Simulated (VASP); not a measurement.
# ZrS2: single point with PBE+D3(BJ)

System: ZrS2, a slab with vacuum.

```
Zr S
1.0
     3.54172    0.00000    0.00000
    -1.77086    3.06722    0.00000
     0.00000    0.00000   23.80282
Zr S
2 4
Direct
  0.00000 0.00000 0.25525
  0.66667 0.33333 0.54477
  0.33333 0.66667 0.32145
  0.33333 0.66667 0.18905
  0.33333 0.66667 0.61097
  0.33333 0.66667 0.47857
```

```json
{"Program": "VASP 6.6.1", "Task": "single point", "Functional": "PBE", "Dispersion": "D3(BJ)", "Potentials or basis": "VASP PAW PBE potentials, release 64 (Zr_sv, S)", "Cutoff": "400 eV", "k mesh": "9 × 9 × 1", "Occupations": "gaussian, width 0.05 eV", "Spin": "no spin polarisation"}
```

```json
{"Largest force": "0.045 eV/Å", "Band gap on the k mesh": "0.83 eV (least direct gap 1.10 eV)", "Dispersion energy per atom": "-0.283 eV"}
```

Forces in eV/Å, atoms in the order of the input:
```
Zr   0.000  0.000  0.045
Zr   0.000  0.000 -0.045
S    0.000  0.000  0.027
S    0.000  0.000 -0.005
S    0.000  0.000  0.005
S    0.000  0.000 -0.027
```

Levels at points of the mesh, in eV from the valence-band top:
```csv
k point,band 20,band 21,band 22,band 23,band 24,band 25,band 26,band 27,band 28,band 29
"(0.00, 0.00, 0.00)",-0.73,-0.73,-0.72,-0.72,-0.22,2.14,2.44,3.67,3.67,3.69
```

It took 3.5 min on 1 thread of Intel(R) Xeon(R) Processor (Emerald Rapids), on a shared host, peak memory 0.31 GiB.
